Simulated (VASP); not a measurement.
# Si16Ge (a cell with a defect) in VASP: relaxation of the atoms with PBEsol

Aim: the relaxation of the atoms of Si16Ge (a cell with a defect) with PBEsol.

Program: VASP 6.6.1. These are calculated values, not measurements. Logs are shortened: lines on timing, memory, paths and dates and some standing lists are left out, and cuts for length are marked.

### 1 The cell of the first run

The cell holds a defect, 17 atoms: a = 7.679 Å, b = 7.679 Å, c = 7.679 Å, α = 60.00°, β = 60.00°, γ = 60.00°.

### 2 Relaxation of the atoms, PBEsol

INCAR

```
SYSTEM = Si16Ge
ALGO     = Normal         ! electronic algorithm
EDIFF    = 1E-6           ! SCF threshold, eV
EDIFFG   = -0.03          ! ionic threshold
ENCUT    = 520            ! plane-wave cutoff, eV
GGA      = PS             ! functional
IBRION   = 2              ! ionic algorithm
ISIF     = 2              ! what is computed and relaxed
ISMEAR   = -1             ! smearing method
LASPH    = .TRUE.         ! aspherical terms in the spheres
LCHARG   = .FALSE.        ! write CHGCAR
LREAL    = Auto         
LWAVE    = .FALSE.        ! write WAVECAR
NELM     = 60             ! most SCF steps
NSW      = 80             ! ionic steps
PREC     = Accurate       ! precision mode
SIGMA    = 0.02           ! smearing width, eV
```

KPOINTS

```
k-points
0
G
  2 2 2
  0 0 0
```

POSCAR

```
Si16Ge
1.0
    0.0000000000      5.4300000000      5.4300000000
    5.4300000000      0.0000000000      5.4300000000
    5.4300000000      5.4300000000      0.0000000000
Si Ge
16 1
Direct
    0.0000000000      0.0000000000      0.0000000000
    0.1250000000      0.1250000000      0.1250000000
    0.0000000000      0.0000000000      0.5000000000
    0.1250000000      0.1250000000      0.6250000000
    0.0000000000      0.5000000000      0.0000000000
    0.1250000000      0.6250000000      0.1250000000
    0.0000000000      0.5000000000      0.5000000000
    0.1250000000      0.6250000000      0.6250000000
    0.5000000000      0.0000000000      0.0000000000
    0.6250000000      0.1250000000      0.1250000000
    0.5000000000      0.0000000000      0.5000000000
    0.6250000000      0.1250000000      0.6250000000
    0.5000000000      0.5000000000      0.0000000000
    0.6250000000      0.6250000000      0.1250000000
    0.5000000000      0.5000000000      0.5000000000
    0.6250000000      0.6250000000      0.6250000000
    0.2453887000      0.7603437000      0.7459859000
```

Potentials or basis: VASP PAW PBE potentials, release 64 (Si, Ge_d).

Command:

```sh
$ cat potpaw_PBE.64/Si/POTCAR potpaw_PBE.64/Ge_d/POTCAR > POTCAR
$ mpirun -np 1 vasp_std > vasp.out
```

OUTCAR:

```text
SYSTEM = Si16Ge
   EDIFF = 1E-6
   EDIFFG = -0.03
   ENCUT = 520
   GGA = PS
   IBRION = 2
   ISIF = 2
   ISMEAR = -1
   LASPH = .TRUE.
   LREAL = Auto
   NELM = 60
   NSW = 80
   PREC = Accurate

 ion  position               nearest neighbor table
   1  0.000  0.000  0.000-   2 2.35   4 2.35   6 2.35  10 2.35  17 2.68
   2  0.125  0.125  0.125-   1 2.35   3 2.35   5 2.35   9 2.35
   3  0.000  0.000  0.500-   2 2.35   4 2.35   8 2.35  12 2.35  17 2.67
   4  0.125  0.125  0.625-  17 2.29   3 2.35   7 2.35  11 2.35   1 2.35
   5  0.000  0.500  0.000-   2 2.35   6 2.35   8 2.35  14 2.35  17 2.75
   6  0.125  0.625  0.125-   1 2.35   5 2.35   7 2.35  13 2.35  17 2.38
   7  0.000  0.500  0.500-   4 2.35   6 2.35   8 2.35  16 2.35
   8  0.125  0.625  0.625-   3 2.35   5 2.35   7 2.35  15 2.35  17 2.36
   9  0.500  0.000  0.000-   2 2.35  10 2.35  12 2.35  14 2.35
  10  0.625  0.125  0.125-   1 2.35   9 2.35  11 2.35  13 2.35
  11  0.500  0.000  0.500-   4 2.35  10 2.35  12 2.35  16 2.35  17 2.68
  12  0.625  0.125  0.625-   3 2.35   9 2.35  11 2.35  15 2.35
  13  0.500  0.500  0.000-   6 2.35  10 2.35  14 2.35  16 2.35  17 2.76
  14  0.625  0.625  0.125-   5 2.35   9 2.35  13 2.35  15 2.35
  15  0.500  0.500  0.500-   8 2.35  12 2.35  14 2.35  16 2.35  17 2.75
  16  0.625  0.625  0.625-   7 2.35  11 2.35  13 2.35  15 2.35  17 2.38
  17  0.245  0.760  0.746-   4 2.29   8 2.36   6 2.38  16 2.38   3 2.67   1 2.68  11 2.68   5 2.75
                            15 2.75  13 2.76

  LATTYP: Found a face centered cubic cell.
 ALAT       =    10.8600000000

  Lattice vectors:

 A1 = (   0.0000000000,   5.4300000000,   5.4300000000)
 A2 = (   5.4300000000,   0.0000000000,   5.4300000000)
 A3 = (   5.4300000000,   5.4300000000,   0.0000000000)

Analysis of symmetry for initial positions (statically):
=====================================================================
 Subroutine PRICEL returns:
 Original cell was already a primitive cell.

 Routine SETGRP: Setting up the symmetry group for a
 face centered cubic supercell.

 Subroutine GETGRP returns: Found  1 space group operations
 (whereof  1 operations were pure point group operations)
 out of a pool of 48 trial point group operations.

The static configuration has the point symmetry C_1 .

Analysis of symmetry for dynamics (positions and initial velocities):
=====================================================================
 Subroutine PRICEL returns:
 Original cell was already a primitive cell.

 Routine SETGRP: Setting up the symmetry group for a
 face centered cubic supercell.

 Subroutine GETGRP returns: Found  1 space group operations
 (whereof  1 operations were pure point group operations)
 out of a pool of 48 trial point group operations.

The dynamic configuration has the point symmetry C_1 .

 Subroutine INISYM returns: Found  1 space group operations
 (whereof  1 operations are pure point group operations),
 and found     1 'primitive' translations

----------------------------------------------------------------------------------------

                                     Primitive cell

  volume of cell :     320.2060

  direct lattice vectors                    reciprocal lattice vectors
     0.000000000  5.430000000  5.430000000    -0.092081031  0.092081031  0.092081031
     5.430000000  0.000000000  5.430000000     0.092081031 -0.092081031  0.092081031
     5.430000000  5.430000000  0.000000000     0.092081031  0.092081031 -0.092081031

  length of vectors
     7.679179644  7.679179644  7.679179644     0.159489025  0.159489025  0.159489025

  position of ions in fractional coordinates (direct lattice)
     0.000000000  0.000000000  0.000000000
     0.125000000  0.125000000  0.125000000
     0.000000000  0.000000000  0.500000000
     0.125000000  0.125000000  0.625000000
     0.000000000  0.500000000  0.000000000
     0.125000000  0.625000000  0.125000000
[... 9 lines left out ...]
     0.625000000  0.625000000  0.625000000
     0.245388700  0.760343700  0.745985900

  ion indices of the primitive-cell ions
   primitive index   ion index
                 1           1
                 2           2
                 3           3
                 4           4
                 5           5
                 6           6
[... 9 lines left out ...]
                16          16
                17          17

----------------------------------------------------------------------------------------

 KPOINTS: k-points

Automatic generation of k-mesh.
 Grid dimensions read from file:
 generate k-points for:    2    2    2

 Generating k-lattice:

  Cartesian coordinates                     Fractional coordinates (reciprocal lattice)
    -0.046040516  0.046040516  0.046040516     0.500000000  0.000000000  0.000000000
     0.046040516 -0.046040516  0.046040516     0.000000000  0.500000000  0.000000000
     0.046040516  0.046040516 -0.046040516     0.000000000  0.000000000  0.500000000

  Length of vectors
     0.079744512  0.079744512  0.079744512

  Shift w.r.t. Gamma in fractional coordinates (k-lattice)
     0.000000000  0.000000000  0.000000000

 Subroutine IBZKPT returns following result:
 ===========================================

 Found      8 irreducible k-points:

 Following reciprocal coordinates:
            Coordinates               Weight
  0.000000  0.000000  0.000000      1.000000
  0.500000  0.000000  0.000000      1.000000
  0.000000  0.500000  0.000000      1.000000
  0.000000  0.000000  0.500000      1.000000
  0.500000  0.500000  0.500000      1.000000
  0.500000  0.500000  0.000000      1.000000
  0.000000  0.500000  0.500000      1.000000
  0.500000  0.000000  0.500000      1.000000
   k-points           NKPTS =      8   k-points in BZ     NKDIM =      8   number of bands    NBANDS=     48
   number of dos      NEDOS =    301   number of ions     NIONS =     17
   total plane-waves  NPLWV = 216000
   dimension x,y,z NGX =    60 NGY =   60 NGZ =   60
   dimension x,y,z NGXF=   120 NGYF=  120 NGZF=  120
   ions per type =              16   1
   NGX,Y,Z   is equivalent  to a cutoff of  12.99, 12.99, 12.99 a.u.
   NGXF,Y,Z  is equivalent  to a cutoff of  25.98, 25.98, 25.98 a.u.
 SYSTEM =  Si16Ge
   PREC   = accura    normal or accurate (medium, high low for compatibility)
   ISTART =      0    job   : 0-new  1-cont  2-samecut
   ICHARG =      2    charge: 1-file 2-atom 10-const
   ISPIN  =      1    spin polarized calculation?
   LNONCOLLINEAR =      F non collinear calculations
   LSORBIT =      F    spin-orbit coupling
   LASPH  =      T    aspherical Exc in radial PAW
   ENCUT  =  520.0 eV  38.22 Ry    6.18 a.u.  14.28 14.28 14.28*2*pi/ulx,y,z
   NELM   =     60;   NELMIN=  2; NELMDL= -5     # of ELM steps
   EDIFF  = 0.1E-05   stopping-criterion for ELM
   LREAL  =      T    real-space projection
   EDIFFG = -.3E-01   stopping-criterion for IOM
   NSW    =     80    number of steps for IOM
   IBRION =      2    ionic relax: 0-MD 1-quasi-New 2-CG
   NFREE  =      1    steps in history (QN), initial steepest desc. (CG)
   ISIF   =      2    stress and relaxation
   ISYM   =      2    0-nonsym 1-usesym 2-fastsym
   POTIM  = 0.5000    time-step for ionic-motion
   TEBEG  =    0.0;   TEEND  =   0.0 temperature during run
   PSTRESS=    0.0 pullay stress
   NELECT =      78.0000    total number of electrons
   NUPDOWN=      -1.0000    fix difference up-down
   EMIN   =  10.00;   EMAX   =-10.00  energy-range for DOS
   EFERMI =   0.00;   METHOD = LEGACY
   ISMEAR =    -1;   SIGMA  =   0.02  broadening in eV -4-tet -1-fermi 0-gaus
   EFERMI_NEDOS =   21; number of points for ismear=-14 and -15
   IALGO  =     38    algorithm
   IMIX   =      4    mixing-type and parameters
     AMIX     =   0.40;   BMIX     =  1.00
     AMIX_MAG =   1.60;   BMIX_MAG =  1.00
  volume/ion in A,a.u.               =      18.84       127.11
  Fermi-wavevector in a.u.,A,eV,Ry     =   1.022421  1.932096 14.222785  1.045345
  Thomas-Fermi vector in A             =   2.156100
   LORBIT       =      0    0 simple, 1 ext, 2 COOP (PROOUT), +10 PAW based schemes
   GGA     = PS    functional components
   LHFCALC =     F    Hartree Fock is set to
   AEXX    =    0.0000 exact exchange contribution
   IVDW    =     0    specifies the selected vdW correction
   LEPSILON=     F    determine dielectric tensor
   LRPA    =     F    only Hartree local field effects (RPA)
 conjugate gradient relaxation of ions
 non-spin polarized calculation
  energy-cutoff  :      520.00
  volume of cell :      320.21
 maximum number of plane-waves:      8646
 NGX is ok and might be reduce to    60

--------------------------------------- Ionic step        1  -------------------------------------------

 number of electron      78.0000005 magnetization

 Free energy of the ion-electron system (eV)
  ---------------------------------------------------
  ext. energy  EPLUGINS =         0.00000000
  ---------------------------------------------------
  free energy    TOTEN  =       -92.45069353 eV

  energy without entropy =      -92.44095372  energy(sigma->0) =      -92.44582363

------------------------ aborting loop because EDIFF is reached ----------------------------------------

  FORCE on cell =-STRESS in cart. coord.  units (eV):
  Direction    XX          YY          ZZ          XY          YZ          ZX
  --------------------------------------------------------------------------------------
  -------------------------------------------------------------------------------------
  Total       11.4816224     11.4885281     11.4802237     -0.5234841     -0.5733908      0.7674258
  in kB       57.4492494     57.4838025     57.4422509     -2.6192961     -2.8690082      3.8398785
  external PRESSURE =      57.4584343 kB  Pullay stress =       0.0000000 kB
[... 393 lines left out ...]
  energy  without entropy=      -92.7783516966  energy(sigma->0) =      -92.78264991

--------------------------------------- Ionic step        9  -------------------------------------------

 number of electron      78.0000000 magnetization

 Free energy of the ion-electron system (eV)
  ---------------------------------------------------
  ext. energy  EPLUGINS =         0.00000000
  ---------------------------------------------------
  free energy    TOTEN  =       -92.78708952 eV

  energy without entropy =      -92.77850338  energy(sigma->0) =      -92.78279645

 E-fermi :   6.7946     XC(G=0):  -9.8839

 val. band max:        6.5656151914   @ k =   0.0000   0.0000   0.0000
 cond. band min:       6.7971574434   @ k =   0.0000   0.0000   0.0000
 fundamental gap:      0.2315422520
 Fermi energy:         6.7946168177

 k-point     1 :       0.0000    0.0000    0.0000
  band No.  band energies     occupation
      1     -18.2735      2.00000
      2     -18.2735      2.00000
      3     -18.2732      2.00000
      4     -18.2594      2.00000
      5     -18.2594      2.00000
      6      -6.6135      2.00000
[... 441 lines left out ...]
  FREE ENERGIE OF THE ION-ELECTRON SYSTEM (eV)
  ---------------------------------------------------
  free  energy   TOTEN  =       -92.7870895219 eV

  energy  without entropy=      -92.7785033834  energy(sigma->0) =      -92.78279645

 reached required accuracy - stopping structural energy minimisation
```

Run time: 18 min. Hardware: 1 thread of Intel Xeon 8481C, shared host; peak memory 0.57 GiB.

Results:

| Property | Result |
| --- | --- |
| Free energy | -92.7871 eV |
| Energy gained by relaxing | 19.8 meV/atom |
| Ionic steps | 9 |
| Pressure after relaxing | 4.7 GPa |
| Largest force after relaxing | 0.023 eV/Å |
| Band gap on the k mesh | zero (bands 39 and 40 overlap by 0.31 eV) |

Forces in eV/Å, atoms in the order of the input:
```
Si  -0.002 -0.007  0.007
Si   0.003 -0.002 -0.004
Si   0.005  0.003  0.006
Si  -0.006  0.004 -0.007
Si  -0.003  0.000  0.002
Si   0.013  0.000 -0.003
Si  -0.002  0.003 -0.002
Si   0.002 -0.011  0.002
Si   0.001 -0.001  0.001
Si   0.002  0.004  0.002
Si   0.007 -0.007 -0.002
Si  -0.004 -0.002  0.003
Si   0.000 -0.002 -0.001
Si  -0.003  0.002 -0.003
Si   0.002 -0.001 -0.003
Si  -0.003  0.000  0.013
Ge  -0.012  0.017 -0.011
```

Step by step:
```tsv
step	energy change (eV)	largest force (eV/Å)	pressure (GPa)
1	0.0000	2.0269	5.75
2	-0.3243	0.3240	4.77
3	-0.3247	0.4144	4.74
4	-0.3341	0.1229	4.71
5	-0.3343	0.0923	4.72
6	-0.3361	0.0476	4.73
7	-0.3363	0.0346	4.73
8	-0.3363	0.0332	4.73
9	-0.3364	0.0229	4.74
```

Final structure:
```xyz
17
Lattice="0.0000 5.4300 5.4300 5.4300 0.0000 5.4300 5.4300 5.4300 0.0000" Properties=species:S:1:pos:R:3 pbc="T T T"
Si    0.0492    5.4281    5.4318
Si    1.3490    1.3656    1.3673
Si    2.7166    8.0953    5.4316
Si    4.1217    4.0235    1.4068
Si    2.7149    5.4296    8.0982
Si    4.1101    1.3949    4.0350
Si    5.4378    8.1344    8.1521
Si    6.7481    4.0333    4.0331
Si    5.4294    2.7158    8.1445
Si    1.3496    4.0629    4.0645
Si    2.7169    5.4281    2.7640
Si    4.0823    6.7955    4.0640
Si    2.7152    2.7610    5.4301
Si    4.0801    4.0647    6.7950
Si    5.3834    5.4295    5.4299
Si    6.7505    6.8244    6.8246
Ge    8.1546    5.4167    5.4387
```

Levels at points of the mesh, in eV from the Fermi level:
```
           k point  band 35  band 36  band 37  band 38  band 39  band 40  band 41  band 42  band 43  band 44
(0.00, 0.00, 0.00)    -1.67    -0.72    -0.72    -0.72    -0.24    -0.24    -0.23     0.00     0.00     0.45
(0.50, 0.00, 0.00)    -1.44    -1.44    -1.39    -1.38    -0.31     0.52     0.53     0.87     0.87     1.26
(0.00, 0.50, 0.00)    -1.45    -1.44    -1.39    -1.38    -0.31     0.53     0.53     0.86     0.86     1.26
(0.00, 0.00, 0.50)    -1.44    -1.44    -1.39    -1.38    -0.31     0.52     0.53     0.87     0.87     1.26
(0.50, 0.50, 0.50)    -1.44    -1.44    -1.39    -1.38    -0.31     0.52     0.54     0.87     0.87     1.26
(0.50, 0.50, 0.00)    -2.00    -2.00    -1.82    -1.26     0.07     0.81     1.06     1.07     1.07     1.94
(0.00, 0.50, 0.50)    -2.00    -2.00    -1.82    -1.26     0.07     0.81     1.06     1.07     1.07     1.94
(0.50, 0.00, 0.50)    -2.00    -1.99    -1.82    -1.26     0.07     0.81     1.06     1.06     1.07     1.94
```

Caveat: the k points lie up to 0.50 Å⁻¹ apart; the PAW data sets were made with another functional, which shifts forces and pressure a little.

The gap in the log of VASP goes by the Fermi energy; the results here count the filled bands.